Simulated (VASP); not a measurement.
# MnFeCl: single point with PBE+D3(BJ)

MnFeCl:

```
CELL_PARAMETERS angstrom
3.91564 0.00000 0.00000
0.00000 3.91564 0.00000
0.00000 0.00000 6.27137
ATOMIC_POSITIONS crystal
Fe 0.00000 0.00000 0.00000
Fe 0.50000 0.50000 0.00000
Cl 0.00000 0.50000 0.74600
Cl 0.50000 0.00000 0.25400
Mn 0.00000 0.50000 0.32930
Mn 0.50000 0.00000 0.67070
```

| Property | Result |
| --- | --- |
| Program | VASP 6.6.1 |
| Task | single point |
| Functional | PBE |
| Dispersion | D3(BJ) |
| Potentials or basis | VASP PAW PBE potentials, release 64 (Fe, Cl, Mn_pv) |
| Cutoff | 600 eV |
| k mesh | 5 × 5 × 3 |
| Occupations | fermi-dirac, width 0.1 eV |
| Spin | no spin polarisation |
| Dipole correction | no |
| Further INCAR settings | ALGO = Normal; EDIFF = 1e-06; NBANDS = 37 |

```json
{
  "Pressure": "-22.8 GPa",
  "Largest force": "0.870 eV/Å",
  "Band gap on the k mesh": "zero (bands 28 and 29 overlap by 0.20 eV)",
  "Dispersion energy per atom": "-0.342 eV"
}
```

Forces in eV/Å, atoms in the order of the input:
```
Fe   0.000  0.000  0.000
Fe   0.000  0.000  0.000
Cl   0.000  0.000 -0.540
Cl   0.000  0.000  0.540
Mn   0.000  0.000 -0.870
Mn   0.000  0.000  0.870
```

Stress tensor (GPa, compression positive):
```
-19.43   0.00   0.00
  0.00 -19.43   0.00
  0.00   0.00 -29.62
```

Levels at points of the mesh, in eV from the Fermi level:
```csv
k point,band 26,band 27,band 28,band 29,band 30,band 31
"(0.00, 0.00, 0.00)",-0.30,-0.17,-0.17,-0.14,-0.05,0.06
```

Wall time 110 s on 1 thread of Intel Xeon 8259CL (shared host), peak memory 0.24 GiB.

Caveat: three body term missing; the stress differs along the axes, from -30 to -19 GPa; the run has no spin polarisation. With open d or f shells a metallic result of PBE can be an artefact of self-interaction; +U or a hybrid may open a gap.
